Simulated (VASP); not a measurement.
# BN: single point with r2SCAN

The system is BN.

```
B N
1.0
     2.57664    0.00000    0.00000
     0.00000    6.91917    0.00000
     0.00000    0.00000    4.30201
B N
4 4
Direct
  0.50000 0.00000 0.50115
  0.50000 0.50000 0.00115
  0.00000 0.00000 0.00115
  0.00000 0.50000 0.50115
  0.50000 0.00000 0.16555
  0.50000 0.50000 0.66555
  0.00000 0.00000 0.66555
  0.00000 0.50000 0.16555
```

| Property | Result |
| --- | --- |
| Program | VASP 6.6.1 |
| Task | single point |
| Functional | r2SCAN |
| Potentials or basis | VASP PAW PBE potentials, release 64 (B, N) |
| Cutoff | 660 eV |
| k mesh | 10 × 4 × 6 |
| Occupations | gaussian, width 0.02 eV |
| Spin | no spin polarisation |

* Pressure: -7.4 GPa
* Largest force: 0.003 eV/Å
* Band gap on the k mesh: 4.35 eV

Forces on the atoms (eV/Å):
```
B    0.000  0.000  0.003
B    0.000  0.000  0.003
B    0.000  0.000  0.003
B    0.000  0.000  0.003
N    0.000  0.000 -0.003
N    0.000  0.000 -0.003
N    0.000  0.000 -0.003
N    0.000  0.000 -0.003
```

Stress tensor (GPa, compression positive):
```
-22.63   0.00   0.00
  0.00  -0.17   0.00
  0.00   0.00   0.65
```

Levels at points of the mesh, in eV from the valence-band top:
```csv
k point,band 12,band 13,band 14,band 15,band 16,band 17,band 18,band 19,band 20,band 21
"(0.00, 0.00, 0.00)",-1.72,-1.38,-1.38,-1.36,-0.35,4.35,5.16,6.50,9.10,9.38
"(0.50, 0.00, 0.00)",-6.11,-1.87,-1.87,-0.91,-0.91,6.04,6.04,6.43,6.43,10.47
"(0.00, 0.50, 0.00)",-1.74,-1.38,-1.38,-0.88,-0.88,5.25,5.25,7.38,7.38,9.34
"(0.50, 0.50, 0.00)",-6.17,-1.39,-1.39,-1.39,-1.39,6.11,6.11,6.11,6.11,11.94
"(0.00, 0.00, 0.50)",-3.54,-3.50,-3.50,-2.90,-2.90,7.04,7.04,8.76,8.76,10.16
"(0.50, 0.00, 0.50)",-4.18,-1.21,-1.21,-1.21,-1.21,5.24,5.24,5.24,5.24,10.21
"(0.00, 0.50, 0.50)",-3.78,-3.52,-3.52,-3.52,-3.52,8.28,8.28,8.28,8.28,10.11
"(0.50, 0.50, 0.50)",-4.18,-1.16,-1.16,-1.16,-1.16,5.00,5.00,5.00,5.00,10.46
```

Wall time 23 min on 1 thread of Oxide Virtual Turin-like Processor, on a shared host, peak memory 0.29 GiB.

Caveat: the stress differs along the axes, from -23 to 1 GPa; the PAW data sets were made with another functional, which shifts forces and pressure a little. A k mesh can miss the band edges.
